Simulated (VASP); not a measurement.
Input of a VASP 6.6.1 run:

INCAR

```
ALGO = Normal ; EDIFF = 1E-6
ENCUT = 500 ; GGA = PS
GGA_COMPAT = F ; ISIF = 2
ISMEAR = -1 ; LASPH = T
LCHARG = F ; LREAL = F
LWAVE = F ; NBANDS = 26
NELM = 120 ; PREC = Accurate
SIGMA = 0.05
```

File KPOINTS:

```
k-points
0
Gamma
  5 5 3
```

Contents of POSCAR:

```
AgI
1.0
    4.5900000000      0.0000000000      0.0000000000
   -2.2950000000      3.9750566034      0.0000000000
    0.0000000000      0.0000000000      7.5200000000
I Ag
2 2
Direct
    0.3333333333      0.6666666667      0.5000000000
    0.6666666667      0.3333333333      0.0000000000
    0.3333333333      0.6666666667      0.1300000000
    0.6666666667      0.3333333333      0.6300000000
```

Potentials or basis: VASP PAW PBE potentials, release 64 (I, Ag).

Command:

```bash
$ cat potpaw_PBE.64/I/POTCAR potpaw_PBE.64/Ag/POTCAR > POTCAR
$ mpirun -np 1 vasp_std > vasp.out
```

Question: Estimate the largest force.

Answer: 0.076 eV/Å.

Question: Predict the pressure.

Answer: -0.7 GPa.

Question: What does it give for the band gap on the k mesh?

Answer: 1.24 eV.

Stress tensor (GPa, compression positive):
```
-0.87  0.00  0.00
 0.00 -0.87  0.00
 0.00  0.00 -0.43
```

Caveat: the PAW data sets were made with another functional, which shifts forces and pressure a little; spin-orbit coupling is left out, which moves the levels of the heavy elements.

Timing: a run of the PBEsol single point behind this (4 atoms in its input) took 34 s of wall time on one MPI rank of Intel Xeon Platinum 8375C (Ice Lake). The host was shared, so the time is rough.
